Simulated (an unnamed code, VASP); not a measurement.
# Cu in VASP and in the unnamed code

```
Cu
1.0
    -1.79374    1.79374    1.79374
     1.79374   -1.79374    1.79374
     1.79374    1.79374   -1.79374
Cu
1
Direct
  0.00000 0.00000 0.00000
```

Alike in both runs: task relaxation of cell and atoms; functional PBE; k mesh 8 × 8 × 8; occupations gaussian, width 0.1 eV; no spin polarisation.

```csv
,VASP,unnamed code
version,VASP 6.6.1,unnamed code
potentials or method,"VASP PAW PBE potentials, release 64 (Cu), cutoff 600 eV","scalar-relativistic, plane waves, PAW"
valence electrons in the cell,11,19
```

VASP gave:

```
gap on the k mesh at the Fermi level, each at its own relaxed structure (eV) : none
relaxed volume (Å³/atom)                                                     : 12.12
relaxed cell length with the largest relative difference (Å)                 : 2.506
```

Problem. What did the unnamed code give for the same quantities?

Solution. gap on the k mesh at the Fermi level, each at its own relaxed structure (eV): none; relaxed volume (Å³/atom): 12.04; relaxed cell length with the largest relative difference (Å): 2.501.

A gap of «none» marks a metal or a gap that the smearing closes. VASP's potentials hold 11 valence electrons a cell and the unnamed code's 19, so a difference there can come from the potentials and not from the codes.

Noted on VASP's run: the volume moved by over 15 %.

How long it took:

- unnamed code: 2.5 s of wall time on 1 thread of an Intel Xeon 6975P-C (Granite Rapids), started by `dft run input.yaml --threads 1 --pin off --max-ram 2560MiB --backend cpu --events-out ev --progress --plain --runs-dir out`.

Each time is that of a single run on a host shared with other jobs, which can slow it. The unnamed code's time covers its whole relaxation, of 6 steps. The unnamed code was a development build. These times show the scale of the cost.
